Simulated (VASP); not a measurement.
# KPt2S2 (Fmmm) in VASP: single point with r2SCAN

Aim: the single point of KPt2S2 with r2SCAN.

Program: VASP 6.6.1. These are calculated values, not measurements. Logs are shortened: lines on timing, memory, paths and dates and some standing lists are left out, and cuts for length are marked.

## (1) The cell of the first run

Symmetry: Fmmm, No. 69, orthorhombic system. The conventional cell has a = 5.532 Å, b = 5.560 Å, c = 13.350 Å, α = 90.00°, β = 90.00°, γ = 90.00°. K (site symmetry mmm) has 8 S at 3.36 to 3.37 Å and 8 Pt at 3.87 Å and 4 K at 3.92 Å within 4.4 Å. Within 3.2 Å of Pt (site symmetry 222) lie 4 S at 2.43 Å and 4 Pt at 2.77 to 2.78 Å. S (site symmetry mm2) has 4 Pt at 2.43 Å within 3.2 Å.

## (2) Single point, r2SCAN

POSCAR

```
KPt2S2
1.0
   -2.7662010000      2.7799000000      0.0000000000
    2.7662010000      0.0000000000      6.6747930000
    2.7662010000      2.7799000000      0.0000000000
K Pt S
1 2 2
Direct
    0.5000000000      0.0000000000      0.5000000000
    0.2500000000      0.5000000000      0.2500000000
    0.7500000000      0.5000000000      0.7500000000
    0.1428000000      0.2856000000      0.8572000000
    0.8572000000      0.7144000000      0.1428000000
```

INCAR.step1

```
ALGO     = Normal         # electronic algorithm
EDIFF    = 1E-5           # SCF threshold, eV
ENCUT    = 550            # plane-wave cutoff, eV
GGA      = PE             # functional
GGA_COMPAT= F            
ISMEAR   = -1             # smearing method
LASPH    = T              # aspherical terms in the spheres
LCHARG   = F              # write CHGCAR
LREAL    = F              # projectors in reciprocal space
LWAVE    = T              # write WAVECAR
NBANDS   = 28             # bands
NELM     = 120            # most SCF steps
PREC     = Accurate       # precision mode
SIGMA    = 0.1            # smearing width, eV
```

INCAR.step2

```
ALGO     = Normal         # electronic algorithm
EDIFF    = 1E-6           # SCF threshold, eV
ENCUT    = 550            # plane-wave cutoff, eV
GGA_COMPAT= F            
ISIF     = 2              # what is computed and relaxed
ISMEAR   = -1             # smearing method
ISTART   = 1            
LASPH    = T              # aspherical terms in the spheres
LCHARG   = F              # write CHGCAR
LMIXTAU  = T            
LREAL    = F              # projectors in reciprocal space
LWAVE    = F              # write WAVECAR
METAGGA  = R2SCAN         # meta-GGA
NBANDS   = 28             # bands
NELM     = 120            # most SCF steps
PREC     = Accurate       # precision mode
SIGMA    = 0.1            # smearing width, eV
```

KPOINTS

```
k-points
0
Gamma
  5 5 5
```

Potentials or basis: VASP PAW PBE potentials, release 64 (K_sv, Pt, S).

On the command line:

```bash
$ cat potpaw_PBE.64/K_sv/POTCAR potpaw_PBE.64/Pt/POTCAR potpaw_PBE.64/S/POTCAR > POTCAR
$ cp INCAR.step1 INCAR
$ mpirun -np 1 vasp_std > vasp.out
$ cp INCAR.step2 INCAR
$ mpirun -np 1 vasp_std > vasp.out
```

OUTCAR:

```text
EDIFF = 1E-6
   ENCUT = 550
   ISIF = 2
   ISMEAR = -1
   ISTART = 1
   LASPH = T
   LREAL = F
   METAGGA = R2SCAN
   NELM = 120
   PREC = Accurate

 ion  position               nearest neighbor table
   1  0.500  0.000  0.500-
   2  0.250  0.500  0.250-   5 2.43   4 2.43   4 2.43   5 2.43   3 2.77   3 2.77   3 2.78   3 2.78

   3  0.750  0.500  0.750-   4 2.43   5 2.43   5 2.43   4 2.43   2 2.77   2 2.77   2 2.78   2 2.78

   4  0.143  0.286  0.857-   3 2.43   2 2.43   3 2.43   2 2.43
   5  0.857  0.714  0.143-   3 2.43   2 2.43   3 2.43   2 2.43

  LATTYP: Found a face centered orthorhombic cell.
 ALAT       =     5.5324020000
 B/A-ratio  =     1.0049522793
 C/A-ratio  =     2.4129819200

  Lattice vectors:

 A1 = (   0.0000000000,   2.7799000000,   6.6747930000)
 A2 = (   2.7662010000,   0.0000000000,   6.6747930000)
 A3 = (   2.7662010000,   2.7799000000,   0.0000000000)

Analysis of symmetry for initial positions (statically):
=====================================================================
 Subroutine PRICEL returns:
 Original cell was already a primitive cell.

 Routine SETGRP: Setting up the symmetry group for a
 face centered orthorhombic supercell.

 Subroutine GETGRP returns: Found  8 space group operations
 (whereof  8 operations were pure point group operations)
 out of a pool of  8 trial point group operations.

The static configuration has the point symmetry D_2h.

Analysis of symmetry for dynamics (positions and initial velocities):
=====================================================================
 Subroutine PRICEL returns:
 Original cell was already a primitive cell.

 Routine SETGRP: Setting up the symmetry group for a
 face centered orthorhombic supercell.

 Subroutine GETGRP returns: Found  8 space group operations
 (whereof  8 operations were pure point group operations)
 out of a pool of  8 trial point group operations.

The dynamic configuration has the point symmetry D_2h.

 Subroutine INISYM returns: Found  8 space group operations
 (whereof  8 operations are pure point group operations),
 and found     1 'primitive' translations

----------------------------------------------------------------------------------------

[... 94 lines left out ...]
   LSORBIT =      F    spin-orbit coupling
   LASPH  =      T    aspherical Exc in radial PAW
   ENCUT  =  550.0 eV  40.42 Ry    6.36 a.u.   7.50 13.82  7.50*2*pi/ulx,y,z
   NELM   =    120;   NELMIN=  2; NELMDL=  0     # of ELM steps
   EDIFF  = 0.1E-05   stopping-criterion for ELM
   LREAL  =      F    real-space projection
   EDIFFG = 0.1E-04   stopping-criterion for IOM
   NSW    =      0    number of steps for IOM
   IBRION =     -1    ionic relax: 0-MD 1-quasi-New 2-CG
   NFREE  =      0    steps in history (QN), initial steepest desc. (CG)
   ISIF   =      2    stress and relaxation
   ISYM   =      2    0-nonsym 1-usesym 2-fastsym
   POTIM  = 0.5000    time-step for ionic-motion
   TEBEG  =    0.0;   TEEND  =   0.0 temperature during run
   PSTRESS=    0.0 pullay stress
   NELECT =      41.0000    total number of electrons
   NUPDOWN=      -1.0000    fix difference up-down
   EMIN   =  10.00;   EMAX   =-10.00  energy-range for DOS
   EFERMI =   0.00;   METHOD = LEGACY
   ISMEAR =    -1;   SIGMA  =   0.10  broadening in eV -4-tet -1-fermi 0-gaus
   EFERMI_NEDOS =   21; number of points for ismear=-14 and -15
   IALGO  =     38    algorithm
   IMIX   =      4    mixing-type and parameters
     AMIX     =   0.40;   BMIX     =  1.00
     AMIX_MAG =   1.60;   BMIX_MAG =  1.00
  volume/ion in A,a.u.               =      20.53       138.55
  Fermi-wavevector in a.u.,A,eV,Ry     =   1.205617  2.278285 19.776223  1.453511
  Thomas-Fermi vector in A             =   2.341308
   LORBIT       =      0    0 simple, 1 ext, 2 COOP (PROOUT), +10 PAW based schemes
   METAGGA = R2SCAN    functional components
   LHFCALC =     F    Hartree Fock is set to
   AEXX    =    0.0000 exact exchange contribution
   IVDW    =     0    specifies the selected vdW correction
   LEPSILON=     F    determine dielectric tensor
   LRPA    =     F    only Hartree local field effects (RPA)
 non-spin polarized calculation
  energy-cutoff  :      550.00
  volume of cell :      102.66
 maximum number of plane-waves:      3041
 NGX is ok and might be reduce to    30

 number of electron      41.0000004 magnetization

 Free energy of the ion-electron system (eV)
  ---------------------------------------------------
  ext. energy  EPLUGINS =         0.00000000
  ---------------------------------------------------
  free energy    TOTEN  =      -126.11203611 eV

  energy without entropy =     -125.87015996  energy(sigma->0) =     -125.99109804

 E-fermi :   6.0368     XC(G=0): -10.8088

 val. band max:        6.0337993158   @ k =   0.0000   0.2000   0.0000
 cond. band min:       6.0379458860   @ k =  -0.2000   0.2000   0.2000
 fundamental gap:      0.0041465702
 Fermi energy:         6.0367827593

 k-point     1 :       0.0000    0.0000    0.0000
  band No.  band energies     occupation
      1     -26.2831      2.00000
      2      -9.8747      2.00000
      3      -9.4087      2.00000
      4      -8.9499      2.00000
      5      -8.9490      2.00000
      6      -8.5642      2.00000
[... 733 lines left out ...]
     27      12.5573      0.00000
     28      12.7967      0.00000

 [... further k-points ...]

------------------------ aborting loop because EDIFF is reached ----------------------------------------

  FORCE on cell =-STRESS in cart. coord.  units (eV):
  Direction    XX          YY          ZZ          XY          YZ          ZX
  --------------------------------------------------------------------------------------
  -------------------------------------------------------------------------------------
  Total        4.0176604      4.3646923      1.7747189     -0.0000000      0.0000000      0.0000000
  in kB       62.7051350     68.1213912     27.6987036     -0.0000000      0.0000000      0.0000000
  external PRESSURE =      52.8417433 kB  Pullay stress =       0.0000000 kB

 VOLUME and BASIS-vectors are now :
 -----------------------------------------------------------------------------
  energy-cutoff  :      550.00
  volume of cell :      102.66
      direct lattice vectors                 reciprocal lattice vectors
    -2.766201000  2.779900000  0.000000000    -0.180753315  0.179862585  0.074908690
     2.766201000  0.000000000  6.674793000     0.000000000  0.000000000  0.149817380
     2.766201000  2.779900000  0.000000000     0.180753315  0.179862585 -0.074908690

 POSITION                                       TOTAL-FORCE (eV/Angst)
 -----------------------------------------------------------------------------------
      0.00000      2.77990      0.00000         0.000000     -0.000000      0.000000
      1.38310      1.38995      3.33740        -0.000000      0.000000      0.000000
      1.38310      4.16985      3.33740        -0.000000      0.000000     -0.000000
      2.76620      2.77990      1.90632         0.000000     -0.000000     -0.999098
     -0.00000      2.77990      4.76847        -0.000000     -0.000000      0.999098
 -----------------------------------------------------------------------------------
    total drift:                               -0.000000     -0.000000     -0.000000

  FREE ENERGIE OF THE ION-ELECTRON SYSTEM (eV)
  ---------------------------------------------------
  free  energy   TOTEN  =      -126.1120361073 eV

  energy  without entropy=     -125.8701599642  energy(sigma->0) =     -125.99109804
```

OUTCAR.step1:

```text
EDIFF = 1E-5
   ENCUT = 550
   GGA = PE
   ISMEAR = -1
   LASPH = T
[... 979 lines left out ...]
      1.38310      1.38995      3.33740         0.000000     -0.000000      0.000000
      1.38310      4.16985      3.33740         0.000000      0.000000     -0.000000
      2.76620      2.77990      1.90632         0.000000     -0.000000     -1.155374
     -0.00000      2.77990      4.76847        -0.000000     -0.000000      1.155374
 -----------------------------------------------------------------------------------
    total drift:                               -0.000000     -0.000000     -0.000000

  FREE ENERGIE OF THE ION-ELECTRON SYSTEM (eV)
  ---------------------------------------------------
  free  energy   TOTEN  =       -22.1909972029 eV

  energy  without entropy=      -21.9433285535  energy(sigma->0) =      -22.06716288
```

Wall time 5.6 min (1 thread of Intel Xeon 8481C, shared host); peak memory 0.28 GiB.

Results:

| Item | Value |
| --- | --- |
| Free energy | -126.1120 eV |
| Pressure | 5.3 GPa |
| Largest force | 0.999 eV/Å |
| Band gap on the k mesh | zero (an odd number of electrons rules out a gap without spin polarisation) |

Forces on the atoms (eV/Å):
```
K    0.000  0.000  0.000
Pt   0.000  0.000  0.000
Pt   0.000  0.000  0.000
S    0.000  0.000 -0.999
S    0.000  0.000  0.999
```

Stress tensor (GPa, compression positive):
```
6.27 0.00 0.00
0.00 6.81 0.00
0.00 0.00 2.77
```

Caveat: the cell stands under pressure; the PAW data sets were made with another functional, which shifts forces and pressure a little; spin-orbit coupling is left out, which moves the levels of the heavy elements.
